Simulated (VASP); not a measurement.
Input of a VASP 6.6.1 run:

INCAR

```
SYSTEM = MoSe2
  PREC = Accurate
  ENCUT = 400
  EDIFF = 1E-6
  ISMEAR = 0
  SIGMA = 0.02
  LREAL = .False.
  LASPH = .True.
  NELM = 120
  ALGO = Normal
  ISIF = 2
  LWAVE = .False.
  LCHARG = .False.
  LDIPOL = .True.
  IDIPOL = 3
  DIPOL = 0.5 0.5 0.500
  GGA = PE
  IVDW = 12
  NBANDS = 20
  GGA_COMPAT = .False.
  NELMDL = -8
```

The input KPOINTS:

```
Automatic mesh
0
Gamma
  9 9 1
  0 0 0
```

Contents of POSCAR:

```
MoSe2
1.0
    3.2820000000      0.0000000000      0.0000000000
   -1.6410000000      2.8422953752      0.0000000000
    0.0000000000      0.0000000000     32.6832869434
Se Mo
2 1
Direct
    0.3333333333      0.6666666667      0.4505137511
    0.3333333333      0.6666666667      0.5494634071
    0.0000000000      0.0000000000      0.4999876807
```

Potentials or basis: VASP PAW PBE potentials, release 64 (Se, Mo_sv).

Command:

```console
$ cat potpaw_PBE.64/Se/POTCAR potpaw_PBE.64/Mo_sv/POTCAR > POTCAR
$ mpirun -np 1 vasp_std > vasp.out
```

Q: What does it give for the dispersion energy per atom?

A: -0.352 eV.

Q: Predict the largest force.

A: 1.080 eV/Å.

Forces in eV/Å, atoms in the order of the input:
```
Se   0.000  0.000 -1.080
Se   0.000  0.000  1.080
Mo   0.000  0.000  0.000
```

Cost: the PBE+D3(BJ) single point behind this (3 atoms in its input) took 85 s (wall time) on one MPI rank of Intel Xeon Platinum 8259CL (Skylake/Cascade Lake). The host was shared, so the time is rough.
